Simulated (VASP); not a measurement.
Write the native input for VASP 6.6.1 that does the following.

- Task: single point
- Functional: PBEsol
- Potentials or basis: VASP PAW PBE potentials, release 64 (Rb_sv, Ag, Br)
- Cutoff: 500 eV
- k mesh: 4 × 4 × 4
- Occupations: methfessel-paxton, width 0.274 eV
- Spin: no spin polarisation
- Dipole correction: no
- Further INCAR settings: ALGO = Normal; EDIFF = 1e-06; NBANDS = 25

The structure of RbAgBr2 lies in POSCAR:

```
RbAgBr2
1.0
    2.2206807678      1.2821106391      7.3199795553
   -2.2206807678      1.2821106391      7.3199795553
    0.0000000000     -2.5642212781      7.3199795553
Rb Ag Br
1 1 2
Direct
    1.0000000000      0.0000000000      0.0000000000
    0.5000000000      0.5000000000      0.5000000000
    0.2335097426      0.2335097426      0.2335097426
    0.7664902574      0.7664902574      0.7664902574
```

One way to write it, as run:

INCAR

```
  ALGO = Normal
  EDIFF = 1E-6
  ENCUT = 500
  GGA = PS
  GGA_COMPAT = False
  ISIF = 2
  ISMEAR = 1
  LASPH = True
  LCHARG = False
  LREAL = False
  LWAVE = False
  NBANDS = 25
  NELM = 120
  PREC = Accurate
  SIGMA = 0.274
```

KPOINTS

```
k-points
0
Gamma
  4 4 4
```

Potentials or basis: VASP PAW PBE potentials, release 64 (Rb_sv, Ag, Br).

The run is started by

```sh
$ cat potpaw_PBE.64/Rb_sv/POTCAR potpaw_PBE.64/Ag/POTCAR potpaw_PBE.64/Br/POTCAR > POTCAR
$ mpirun -np 1 vasp_std > vasp.out
```

Results of the run:

The pressure is -1.3 GPa, the largest force is 0.166 eV/Å and the band gap on the k mesh is 2.03 eV (least direct gap 2.15 eV).

Caveat: the PAW data sets were made with another functional, which shifts forces and pressure a little.

It took 2.3 min on 1 thread of Intel(R) Xeon(R) Processor (Emerald Rapids) (shared host), peak memory 0.48 GiB.
